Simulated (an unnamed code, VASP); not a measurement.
# SnS2 in VASP and in the unnamed code

INCAR

```
SYSTEM = SnS2
ALGO     = Normal         ! electronic algorithm
EDIFF    = 1E-7           ! SCF threshold, eV
EDIFFG   = -0.02          ! ionic threshold
ENCUT    = 450            ! plane-wave cutoff, eV
GGA      = PE             ! functional
GGA_COMPAT= .FALSE.      
IBRION   = 2              ! ionic algorithm
ISIF     = 2              ! what is computed and relaxed
ISMEAR   = -1             ! smearing method
LASPH    = .TRUE.         ! aspherical terms in the spheres
LCHARG   = .FALSE.        ! write CHGCAR
LREAL    = .FALSE.        ! projectors in reciprocal space
LWAVE    = .FALSE.        ! write WAVECAR
NELM     = 120            ! most SCF steps
NELMIN   = 4            
NSW      = 80             ! ionic steps
PREC     = Accurate       ! precision mode
SIGMA    = 0.02           ! smearing width, eV
```

The input KPOINTS:

```
k-points
0
G
  14 14 8
  0 0 0
```

POSCAR

```
SnS2
1.0
    3.6050000000      0.0000000000      0.0000000000
   -1.8025000000      3.1220215806      0.0000000000
    0.0000000000      0.0000000000      5.4054000000
Sn S
1 2
Direct
    0.0000000000      0.0000000000      0.0000000000
    0.6666666667      0.3333333333      0.7286993890
    0.3333333333      0.6666666667      0.2713006110
```

Input for the unnamed code:

```yaml
crystal:
  lattice:
    - [3.605, 0.0, 0.0]
    - [-1.8025, 3.1220215806, 0.0]
    - [0.0, 0.0, 5.4054]
  atoms:
    - { symbol: Sn, position: [0.0, 0.0, 0.0] }
    - { symbol: S, position: [0.6666666667, 0.3333333333, 0.728699389] }
    - { symbol: S, position: [0.3333333333, 0.6666666667, 0.271300611] }
kpoints:
  mp_grid: { grid: [14, 14, 8] }
scf:
  occupations: { method: fermi_dirac, width: 0.02 }
hamiltonian:
  xc: pbe
  pseudopotentials: { kind: paw }
output:
  forces: true
  stress: true
  populations: true
  efg:
    quadrupole_moments_barn: { Sn: -0.132, S: -0.0694 }
    contact_densities: true
relax:
  f_tol: 0.02
  max_steps: 60
```

Change from the starting cell: z stretched by -1 %, ions relaxed.

Alike in both runs: task relaxation of the atoms; functional PBE; k mesh 14 × 14 × 8; occupations fermi-dirac, width 0.02 eV; no spin polarisation.

|  | VASP | unnamed code |
| --- | --- | --- |
| version | VASP 6.6.1 | unnamed code |
| potentials or method | VASP PAW PBE potentials, release 64 (Sn_d, S) | plane-wave PAW, scalar-relativistic |
| plane-wave cutoff (eV) | 450 | 420 |
| valence electrons in the cell | 26 | 26 |

VASP gave:

| Item | Value |
| --- | --- |
| gap on the k mesh at the Fermi level, each at its own relaxed structure (eV) | 0.93 |

What did the unnamed code give for the same quantities?

gap on the k mesh at the Fermi level, each at its own relaxed structure (eV): 0.91.

The unnamed code's warnings: stress scf threshold loose.

Cost of the runs:

|  | VASP | unnamed code |
| --- | --- | --- |
| wall time | not given | 14 s |
| run on | 1 core | 1 thread |
| processor | AMD EPYC 9R45 (Zen 5) | Intel Xeon 6975P-C (Granite Rapids) |
| launch command | `mpirun -np 1 vasp_std > vasp.out` | `dft run input.yaml --threads 1 --pin off --max-ram 3072MiB --backend cpu --events-out ev --progress --plain --runs-dir out` |

Each run was timed once on a shared host, so it is rough. The unnamed code's time covers its whole relaxation, of 3 steps. The unnamed code was a development build. These times show the scale of the cost.
